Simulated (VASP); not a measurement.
# Tl in VASP: single point with PBEsol

Aim: the single point of Tl with PBEsol.

Everything below comes from runs of VASP 6.6.1. Logs are shortened: lines on timing, memory, paths and dates and some standing lists are left out, and cuts for length are marked.

### Step 1. The cell of the first run

The cell holds a sublattice, 1 atom: a = 6.483 Å, b = 6.483 Å, c = 6.483 Å, α = 60.00°, β = 60.00°, γ = 60.00°.

### Step 2. Single point, PBEsol

Input file INCAR:

```
SYSTEM = Tl
  PREC = Accurate
  ENCUT = 400
  EDIFF = 1E-6
  ISMEAR = 0
  SIGMA = 0.1
  LREAL = .False.
  LASPH = .True.
  NELM = 120
  ALGO = Normal
  ISIF = 2
  LWAVE = .False.
  LCHARG = .True.
  GGA = PS
  LELF = .True.
  LVHAR = .True.
  NBANDS = 12
  GGA_COMPAT = .False.
```

Input file KPOINTS:

```
regular mesh
0
Gamma
  6 6 6
  0 0 0
```

Input file POSCAR:

```
Tl
1.0
    0.0000000000      4.5842362571      4.5842362571
    4.5842362571      0.0000000000      4.5842362571
    4.5842362571      4.5842362571      0.0000000000
Tl
1
Direct
    0.5000000000      0.5000000000      0.5000000000
```

Potentials or basis: VASP PAW PBE potentials, release 64 (Tl_d).

Launch:

```console
$ cat potpaw_PBE.64/Tl_d/POTCAR > POTCAR
$ mpirun -np 1 vasp_std > vasp.out
```

OUTCAR:

```text
SYSTEM = Tl
   PREC = Accurate
   ENCUT = 400
   EDIFF = 1E-6
   ISMEAR = 0
   LREAL = .False.
   LASPH = .True.
   NELM = 120
   ISIF = 2
   GGA = PS

 ion  position               nearest neighbor table
   1  0.500  0.500  0.500-

  LATTYP: Found a face centered cubic cell.
 ALAT       =     9.1684725142

  Lattice vectors:

 A1 = (   0.0000000000,   4.5842362571,   4.5842362571)
 A2 = (   4.5842362571,   0.0000000000,   4.5842362571)
 A3 = (   4.5842362571,   4.5842362571,   0.0000000000)

Analysis of symmetry for initial positions (statically):
=====================================================================
 Subroutine PRICEL returns:
 Original cell was already a primitive cell.

 Routine SETGRP: Setting up the symmetry group for a
 face centered cubic supercell.

 Subroutine GETGRP returns: Found 48 space group operations
 (whereof 48 operations were pure point group operations)
 out of a pool of 48 trial point group operations.

The static configuration has the point symmetry O_h .

Analysis of symmetry for dynamics (positions and initial velocities):
=====================================================================
 Subroutine PRICEL returns:
 Original cell was already a primitive cell.

 Routine SETGRP: Setting up the symmetry group for a
 face centered cubic supercell.

 Subroutine GETGRP returns: Found 48 space group operations
 (whereof 48 operations were pure point group operations)
 out of a pool of 48 trial point group operations.

The dynamic configuration has the point symmetry O_h .

 Subroutine INISYM returns: Found 48 space group operations
 (whereof 48 operations are pure point group operations),
 and found     1 'primitive' translations

----------------------------------------------------------------------------------------

                                     Primitive cell

  volume of cell :     192.6775

  direct lattice vectors                    reciprocal lattice vectors
     0.000000000  4.584236257  4.584236257    -0.109069422  0.109069422  0.109069422
     4.584236257  0.000000000  4.584236257     0.109069422 -0.109069422  0.109069422
     4.584236257  4.584236257  0.000000000     0.109069422  0.109069422 -0.109069422

  length of vectors
     6.483089088  6.483089088  6.483089088     0.188913781  0.188913781  0.188913781

  position of ions in fractional coordinates (direct lattice)
     0.500000000  0.500000000  0.500000000

  ion indices of the primitive-cell ions
   primitive index   ion index
                 1           1

----------------------------------------------------------------------------------------

 KPOINTS: regular mesh

Automatic generation of k-mesh.
 Grid dimensions read from file:
 generate k-points for:    6    6    6

 Generating k-lattice:

  Cartesian coordinates                     Fractional coordinates (reciprocal lattice)
    -0.018178237  0.018178237  0.018178237     0.166666667  0.000000000  0.000000000
     0.018178237 -0.018178237  0.018178237     0.000000000  0.166666667  0.000000000
     0.018178237  0.018178237 -0.018178237     0.000000000  0.000000000  0.166666667

  Length of vectors
     0.031485630  0.031485630  0.031485630

  Shift w.r.t. Gamma in fractional coordinates (k-lattice)
     0.000000000  0.000000000  0.000000000

 Subroutine IBZKPT returns following result:
 ===========================================

 Found     16 irreducible k-points:

 Following reciprocal coordinates:
            Coordinates               Weight
  0.000000  0.000000  0.000000      1.000000
  0.166667  0.000000  0.000000      8.000000
  0.333333  0.000000  0.000000      8.000000
  0.500000  0.000000  0.000000      4.000000
  0.166667  0.166667  0.000000      6.000000
  0.333333  0.166667  0.000000     24.000000
[... 8 lines left out ...]
 -0.333333  0.333333  0.166667     24.000000
 -0.333333  0.500000  0.166667     12.000000
   k-points           NKPTS =     16   k-points in BZ     NKDIM =     16   number of bands    NBANDS=     12
   number of dos      NEDOS =    301   number of ions     NIONS =      1
   total plane-waves  NPLWV =  74088
   dimension x,y,z NGX =    42 NGY =   42 NGZ =   42
   dimension x,y,z NGXF=    84 NGYF=   84 NGZF=   84
   ions per type =               1
   NGX,Y,Z   is equivalent  to a cutoff of  10.77, 10.77, 10.77 a.u.
   NGXF,Y,Z  is equivalent  to a cutoff of  21.54, 21.54, 21.54 a.u.
 SYSTEM =  Tl
   PREC   = accura    normal or accurate (medium, high low for compatibility)
   ISTART =      0    job   : 0-new  1-cont  2-samecut
   ICHARG =      2    charge: 1-file 2-atom 10-const
   ISPIN  =      1    spin polarized calculation?
   LNONCOLLINEAR =      F non collinear calculations
   LSORBIT =      F    spin-orbit coupling
   LASPH  =      T    aspherical Exc in radial PAW
   ENCUT  =  400.0 eV  29.40 Ry    5.42 a.u.  10.57 10.57 10.57*2*pi/ulx,y,z
   NELM   =    120;   NELMIN=  2; NELMDL= -5     # of ELM steps
   EDIFF  = 0.1E-05   stopping-criterion for ELM
   LREAL  =      F    real-space projection
   EDIFFG = 0.1E-04   stopping-criterion for IOM
   NSW    =      0    number of steps for IOM
   IBRION =     -1    ionic relax: 0-MD 1-quasi-New 2-CG
   NFREE  =      0    steps in history (QN), initial steepest desc. (CG)
   ISIF   =      2    stress and relaxation
   ISYM   =      2    0-nonsym 1-usesym 2-fastsym
   POTIM  = 0.5000    time-step for ionic-motion
   TEBEG  =    0.0;   TEEND  =   0.0 temperature during run
   PSTRESS=    0.0 pullay stress
   NELECT =      13.0000    total number of electrons
   NUPDOWN=      -1.0000    fix difference up-down
   EMIN   =  10.00;   EMAX   =-10.00  energy-range for DOS
   EFERMI =   0.00;   METHOD = LEGACY
   ISMEAR =     0;   SIGMA  =   0.10  broadening in eV -4-tet -1-fermi 0-gaus
   EFERMI_NEDOS =   21; number of points for ismear=-14 and -15
   IALGO  =     38    algorithm
   IMIX   =      4    mixing-type and parameters
     AMIX     =   0.40;   BMIX     =  1.00
     AMIX_MAG =   1.60;   BMIX_MAG =  1.00
  volume/ion in A,a.u.               =     192.68      1300.25
  Fermi-wavevector in a.u.,A,eV,Ry     =   0.666467  1.259441  6.043421  0.444179
  Thomas-Fermi vector in A             =   1.740778
   LORBIT       =      0    0 simple, 1 ext, 2 COOP (PROOUT), +10 PAW based schemes
   GGA     = PS    functional components
   LHFCALC =     F    Hartree Fock is set to
   AEXX    =    0.0000 exact exchange contribution
   IVDW    =     0    specifies the selected vdW correction
   LEPSILON=     F    determine dielectric tensor
   LRPA    =     F    only Hartree local field effects (RPA)
 non-spin polarized calculation
 Gauss-broadening in eV      SIGMA  =   0.10
  energy-cutoff  :      400.00
  volume of cell :      192.68
 maximum number of plane-waves:      3521
   NGX = 21   NGY = 21   NGZ = 21

 number of electron      13.0000008 magnetization

 Free energy of the ion-electron system (eV)
  ---------------------------------------------------
  ext. energy  EPLUGINS =         0.00000000
  ---------------------------------------------------
  free energy    TOTEN  =        -0.53091129 eV

  energy without entropy =       -0.49722731  energy(sigma->0) =       -0.51406930

 E-fermi :  -1.2600     XC(G=0):  -3.8625

 val. band max:       -1.2602670935   @ k =   0.5000   0.3333   0.1667
 cond. band min:      -1.2462784449   @ k =  -0.3333   0.3333   0.1667
 fundamental gap:      0.0139886485
 Fermi energy:        -1.2600344283

 k-point     1 :       0.0000    0.0000    0.0000
  band No.  band energies     occupation
      1     -14.1056      2.00000
      2     -14.1056      2.00000
      3     -14.1056      2.00000
      4     -14.1054      2.00000
      5     -14.1054      2.00000
      6      -8.1838      2.00000
      7      -0.2866      0.00000
      8      -0.2866      0.00000
      9      -0.2866      0.00000
     10       0.2216      0.00000
     11       3.7361      0.00000
     12       3.7361      0.00000

 k-point     2 :       0.1667    0.0000    0.0000
  band No.  band energies     occupation
      1     -14.1056      2.00000
      2     -14.1056      2.00000
      3     -14.1056      2.00000
      4     -14.1054      2.00000
      5     -14.1054      2.00000
      6      -8.1704      2.00000
      7      -0.8200      0.00000
      8      -0.3215      0.00000
      9      -0.3215      0.00000
     10       0.8317      0.00000
     11       3.1681      0.00000
     12       3.8220      0.00000

 k-point     3 :       0.3333    0.0000    0.0000
  band No.  band energies     occupation
      1     -14.1056      2.00000
      2     -14.1056      2.00000
      3     -14.1055      2.00000
      4     -14.1051      2.00000
      5     -14.1051      2.00000
      6      -8.1431      2.00000
      7      -1.3126      1.54316
      8      -0.3865      0.00000
      9      -0.3865      0.00000
     10       1.3449      0.00000
     11       3.0788      0.00000
     12       3.6100      0.00000

 k-point     4 :       0.5000    0.0000    0.0000
  band No.  band energies     occupation
      1     -14.1056      2.00000
      2     -14.1056      2.00000
      3     -14.1054      2.00000
      4     -14.1050      2.00000
      5     -14.1050      2.00000
      6      -8.1292      2.00000
      7      -1.4906      1.99889
      8      -0.4169      0.00000
      9      -0.4169      0.00000
     10       1.4328      0.00000
     11       3.1882      0.00000
     12       3.4659      0.00000

 k-point     5 :       0.1667    0.1667    0.0000
  band No.  band energies     occupation
      1     -14.1057      2.00000
      2     -14.1055      2.00000
      3     -14.1054      2.00000
      4     -14.1054      2.00000
      5     -14.1053      2.00000
      6      -8.1659      2.00000
      7      -0.8362      0.00000
      8      -0.4010      0.00000
      9      -0.4010      0.00000
     10       1.0277      0.00000
     11       2.9578      0.00000
     12       3.6345      0.00000
[... 108 lines left out ...]
      1     -14.1059      2.00000
      2     -14.1057      2.00000
      3     -14.1050      2.00000
      4     -14.1048      2.00000
      5     -14.1048      2.00000
      6      -8.1117      2.00000
      7      -1.3672      1.87027
      8      -0.6917      0.00000
      9      -0.6917      0.00000
     10       1.4315      0.00000
     11       2.1930      0.00000
     12       4.0054      0.00000

 k-point    14 :       0.5000    0.3333    0.1667
  band No.  band energies     occupation
      1     -14.1056      2.00000
      2     -14.1056      2.00000
      3     -14.1053      2.00000
      4     -14.1050      2.00000
      5     -14.1050      2.00000
      6      -8.1251      2.00000
      7      -1.2603      1.00263
      8      -0.7995      0.00000
      9      -0.5550      0.00000
     10       2.0269      0.00000
     11       2.7057      0.00000
     12       2.7757      0.00000

 k-point    15 :      -0.3333    0.3333    0.1667
  band No.  band energies     occupation
      1     -14.1056      2.00000
      2     -14.1054      2.00000
      3     -14.1052      2.00000
      4     -14.1052      2.00000
      5     -14.1049      2.00000
      6      -8.1159      2.00000
      7      -1.2463      0.84575
      8      -0.9557      0.00002
      9      -0.6304      0.00000
     10       2.3118      0.00000
     11       2.4431      0.00000
     12       3.2609      0.00000

 k-point    16 :      -0.3333    0.5000    0.1667
  band No.  band energies     occupation
      1     -14.1056      2.00000
      2     -14.1055      2.00000
      3     -14.1051      2.00000
      4     -14.1051      2.00000
      5     -14.1048      2.00000
      6      -8.1115      2.00000
      7      -1.2341      0.71349
      8      -0.9070      0.00000
      9      -0.7673      0.00000
     10       1.9162      0.00000
     11       2.6631      0.00000
     12       3.5673      0.00000

------------------------ aborting loop because EDIFF is reached ----------------------------------------

  FORCE on cell =-STRESS in cart. coord.  units (eV):
  Direction    XX          YY          ZZ          XY          YZ          ZX
  --------------------------------------------------------------------------------------
  -------------------------------------------------------------------------------------
  Total       -0.7351087     -0.7351087     -0.7351087      0.0000000      0.0000000     -0.0000000
  in kB       -6.1126735     -6.1126735     -6.1126735      0.0000000      0.0000000     -0.0000000
  external PRESSURE =      -6.1126735 kB  Pullay stress =       0.0000000 kB

 VOLUME and BASIS-vectors are now :
 -----------------------------------------------------------------------------
  energy-cutoff  :      400.00
  volume of cell :      192.68
      direct lattice vectors                 reciprocal lattice vectors
     0.000000000  4.584236257  4.584236257    -0.109069422  0.109069422  0.109069422
     4.584236257  0.000000000  4.584236257     0.109069422 -0.109069422  0.109069422
     4.584236257  4.584236257  0.000000000     0.109069422  0.109069422 -0.109069422

 POSITION                                       TOTAL-FORCE (eV/Angst)
 -----------------------------------------------------------------------------------
      4.58424      4.58424      4.58424        -0.000000      0.000000      0.000000
 -----------------------------------------------------------------------------------
    total drift:                               -0.000000     -0.000000      0.000000

  FREE ENERGIE OF THE ION-ELECTRON SYSTEM (eV)
  ---------------------------------------------------
  free  energy   TOTEN  =        -0.5309112936 eV

  energy  without entropy=       -0.4972273112  energy(sigma->0) =       -0.51406930
```

It took 16 s on 1 thread of AMD EPYC 9R14 (Zen 4), shared host; peak memory 0.21 GiB.

Results:

| Quantity | Value |
| --- | --- |
| Free energy | -0.5309 eV |
| Pressure | -0.6 GPa |
| Band gap on the k mesh | zero (an odd number of electrons rules out a gap without spin polarisation) |

Levels at points of the mesh, in eV from the Fermi level:
| k point | band 3 | band 4 | band 5 | band 6 | band 7 | band 8 | band 9 | band 10 |
| --- | --- | --- | --- | --- | --- | --- | --- | --- |
| (0.00, 0.00, 0.00) | -12.85 | -12.85 | -12.85 | -6.92 | 0.97 | 0.97 | 0.97 | 1.48 |
| (0.50, 0.00, 0.00) | -12.85 | -12.84 | -12.84 | -6.87 | -0.23 | 0.84 | 0.84 | 2.69 |
| (0.50, 0.50, 0.00) | -12.84 | -12.84 | -12.84 | -6.85 | -0.11 | 0.57 | 0.57 | 2.69 |

Caveat: the PAW data sets were made with another functional, which shifts forces and pressure a little; spin-orbit coupling is left out, which moves the levels of the heavy elements.
